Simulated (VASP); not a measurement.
Input of a VASP 6.6.1 run:

The input INCAR:

```
SYSTEM = CoO
PREC = Accurate ; ENCUT = 520
EDIFF = 1E-6 ; ISMEAR = 0
SIGMA = 0.05 ; LREAL = .False.
LASPH = .True. ; NELM = 200
ALGO = Normal ; ISIF = 2
LWAVE = .False. ; LCHARG = .False.
ISPIN = 2 ; MAGMOM = 2.74 0.5
LORBIT = 11 ; LMAXMIX = 4
GGA = PE ; NBANDS = 22
GGA_COMPAT = .False.
```

KPOINTS

```
regular mesh
0
Gamma
  1 1 19
  0 0 0
```

POSCAR

```
CoO
1.0
    9.9000000000      0.0000000000      0.0000000000
    0.0000000000      9.3000000000      0.0000000000
    0.0000000000      0.0000000000      3.4296688644
Co O
1 1
Direct
    0.4874293511      0.5000000000      0.0000000000
    0.5125706489      0.5000000000      0.5000000000
```

Potentials or basis: VASP PAW PBE potentials, release 64 (Co_sv, O).

Command:

```console
$ cat potpaw_PBE.64/Co_sv/POTCAR potpaw_PBE.64/O/POTCAR > POTCAR
$ mpirun -np 1 vasp_std > vasp.out
```

Q: Estimate the net moment.

A: 3.00 μB per cell.

Q: Estimate the site moments.

A: Co +2.35; O +0.33 μB.

Forces in eV/Å, atoms in the order of the input:
```
Co   0.018  0.000  0.000
O   -0.018  0.000  0.000
```

Time and hardware: the PBE single point behind this (2 atoms in its input) took 5.1 min of wall time on one MPI rank of AMD EPYC 7R43 (Zen 3). The host was shared with other jobs, which can slow a run.
